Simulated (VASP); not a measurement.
A run of VASP 6.6.1 is set up as follows.

INCAR

```
PREC = Accurate
ENCUT = 400
EDIFF = 1E-6
ISMEAR = -5
SIGMA = 0.1
LREAL = False
LASPH = True
NELM = 120
ALGO = Normal
ISIF = 2
LWAVE = False
LCHARG = True
LDIPOL = True
IDIPOL = 3
DIPOL = 0.5 0.5 0.478
GGA = PE
IVDW = 12
LELF = True
LVHAR = True
LVACPOTAV = True
NBANDS = 64
GGA_COMPAT = False
NELMDL = -8
```

Contents of KPOINTS:

```
Automatic mesh
0
Gamma
  7 7 1
```

Contents of POSCAR:

```
Ti5Si10H
1.0
    4.7035829134      0.0000000000      0.0000000000
   -2.3206826702      4.0912252649      0.0000000000
    0.0000000000      0.0000000000     27.4614611160
Ti Si H
5 10 1
Direct
    0.5000000000      0.0000000000      0.3095246813
    0.0000000000      0.0000000000      0.3865550065
    0.0000000000      0.5000000000      0.4643997358
    0.5000000000      0.5000000000      0.5423030220
    0.5000000000      0.0000000000      0.6226331078
    0.1634549967      0.3365450033      0.3095246813
    0.8365450033      0.6634549967      0.3095246813
    0.3365450033      0.6634549967      0.3865550065
    0.6634549967      0.3365450033      0.3865550065
    0.6622048125      0.8379868138      0.4643612827
    0.3377951875      0.1620131862      0.4643612827
    0.8307390125      0.1631124358      0.5417911764
    0.1692609875      0.8368875642      0.5417911764
    0.1389111525      0.3243247953      0.6186980712
    0.8610888475      0.6756752047      0.6186980712
    0.5000000000      0.0000000000      0.6861533251
```

Potentials or basis: VASP PAW PBE potentials, release 64 (Ti_sv, Si, H).

The run is started by

```sh
$ cat potpaw_PBE.64/Ti_sv/POTCAR potpaw_PBE.64/Si/POTCAR potpaw_PBE.64/H/POTCAR > POTCAR
$ mpirun -np 1 vasp_std > vasp.out
```

Question: What does it give for the dispersion energy per atom?

Answer: -0.411 eV.

Question: What does it give for the largest force?

Answer: 0.455 eV/Å.

Forces on the atoms (eV/Å):
```
Ti   0.000  0.000 -0.455
Ti   0.000  0.000  0.295
Ti   0.000  0.000  0.006
Ti   0.000  0.000 -0.012
Ti   0.000  0.000  0.018
Si   0.012  0.178 -0.123
Si  -0.012 -0.178 -0.123
Si   0.021 -0.099  0.199
Si  -0.021  0.099  0.199
Si   0.008  0.000 -0.005
Si  -0.008  0.000 -0.005
Si  -0.004 -0.001  0.006
Si   0.004  0.001  0.006
Si   0.004 -0.004 -0.001
Si  -0.004  0.004 -0.001
H    0.000  0.000 -0.003
```

Caveat: an odd number of electrons without spin polarisation forces a metal; a magnetic or distorted state may lie lower; tetrahedron occupations give inexact forces and stress in metals.

The PBE+D3(BJ) single point behind this (16 atoms in its input) took 43 min of wall time on one MPI rank of virtual AMD Turin. The host was shared, so the time is rough.
